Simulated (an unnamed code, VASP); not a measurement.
One calculation of Pd, two programs

```
Pd
1.0
     0.00000    1.91932    1.91932
     1.91932    0.00000    1.91932
     1.91932    1.91932    0.00000
Pd
1
Direct
  0.00000 0.00000 0.00000
```

Alike in both runs: functional LDA; k mesh 18 × 18 × 18; occupations gaussian, width 0.1 eV; no spin polarisation.

The unnamed code relaxed the structure, and its values are those at the end. VASP's run is a single point on that final structure, the one shown.

|  | VASP | unnamed code |
| --- | --- | --- |
| version | VASP 6.6.1 | unnamed code |
| potentials or method | VASP PAW LDA potentials, release 64 (Pd), cutoff 500 eV | scalar-relativistic, plane waves, PAW |
| valence electrons in the cell | 10 | 18 |

```tsv
	VASP	unnamed code	unnamed code less VASP
gap on the k mesh at the Fermi level (eV)	none	none	-
pressure (GPa)	0.4	0.0	-0.38
```

LDA's correlation is that of Perdew and Zunger in VASP and of Perdew and Wang (1992) in the unnamed code. A gap of «none» marks a metal or a gap that the smearing closes. VASP's potentials hold 10 valence electrons a cell and the unnamed code's 18, so a difference there can come from the potentials and not from the codes.

Cost of the runs:

|  | unnamed code | VASP |
| --- | --- | --- |
| wall time | 3.2 s | not given |
| run on | 6 threads | 1 core |
| processor | Arm Neoverse V1 | Intel Xeon 6975P-C (Granite Rapids) |
| launch command | `dft run input.yaml --threads 6 --pin off --max-ram 17408MiB --backend cpu --events-out ev --progress --plain --runs-dir out` | `mpirun -np 1 vasp_std > vasp.out` |

Each run was timed once on a shared host, so it is rough. The unnamed code's time covers its whole relaxation, of 6 steps. The unnamed code was a development build.
